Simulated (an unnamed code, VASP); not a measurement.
## V: VASP beside the unnamed code

Contents of POSCAR:

```
V
1.0
   -1.4285090362      1.4285090362      1.4285090362
    1.4285090362     -1.4285090362      1.4285090362
    1.4285090362      1.4285090362     -1.4285090362
V
1
Direct
    0.0000000000      0.0000000000      0.0000000000
```

Contents of INCAR.step1:

```
  ALGO = Normal
  EDIFF = 1E-5
  ENCUT = 550
  GGA = PE
  GGA_COMPAT = F
  ISMEAR = -1
  ISPIN = 2
  LASPH = T
  LCHARG = F
  LMAXMIX = 4
  LREAL = F
  LWAVE = T
  MAGMOM = 1
  NBANDS = 16
  NELM = 200
  PREC = Accurate
  SIGMA = 0.05
```

Contents of INCAR.step2:

```
  ALGO = Normal
  EDIFF = 1E-6
  ENCUT = 550
  GGA_COMPAT = F
  ISIF = 2
  ISMEAR = -1
  ISPIN = 2
  ISTART = 1
  LASPH = T
  LCHARG = F
  LMAXMIX = 4
  LMIXTAU = T
  LORBIT = 11
  LREAL = F
  LWAVE = F
  MAGMOM = 1
  METAGGA = R2SCAN
  NBANDS = 16
  NELM = 200
  PREC = Accurate
  SIGMA = 0.05
```

Contents of KPOINTS:

```
k-points
0
Gamma
  24 24 24
```

Input for the unnamed code:

```yaml
crystal:
  lattice:
    - [-1.4285090828, 1.4285090828, 1.4285090828]
    - [1.4285090828, -1.4285090828, 1.4285090828]
    - [1.4285090828, 1.4285090828, -1.4285090828]
  atoms:
    - { symbol: V, position: [0.0, 0.0, 0.0], spin: 1.0 }
hamiltonian:
  xc: r2scan
  pseudopotentials:
    kind: paw
    paw:
      V: "pseudopotentials/V.paw"
basis:
  ecutwfc: 500
  fft_grid_basis: typed
kpoints:
  mp_grid: { grid: [24, 24, 24], shift: [0, 0, 0] }
magnetization:
  spin_polarized: true
scf:
  occupations: { method: fermi_dirac, width: 0.05 }
output:
  stress: true
```

Alike in both runs: task single point; functional r2SCAN; k mesh 24 × 24 × 24; occupations fermi-dirac, width 0.05 eV; collinear spin.

|  | VASP | unnamed code |
| --- | --- | --- |
| version | VASP 6.6.1 | unnamed code |
| potentials or method | VASP PAW PBE potentials, release 64 (V_sv) | plane waves (500 eV) with PAW, scalar-relativistic |
| plane-wave cutoff (eV) | 550 | 500 |
| valence electrons in the cell | 13 | 13 |

```csv
,VASP,unnamed code,unnamed code less VASP
net moment per atom (μB),0.00,0.00,0.000
```

VASP's potentials were made for PBE, not for r2SCAN. The functional is the same, so the differences come from potentials, cutoffs and numerics. The unnamed code's warnings: seeded moment not kept, stability check not made.
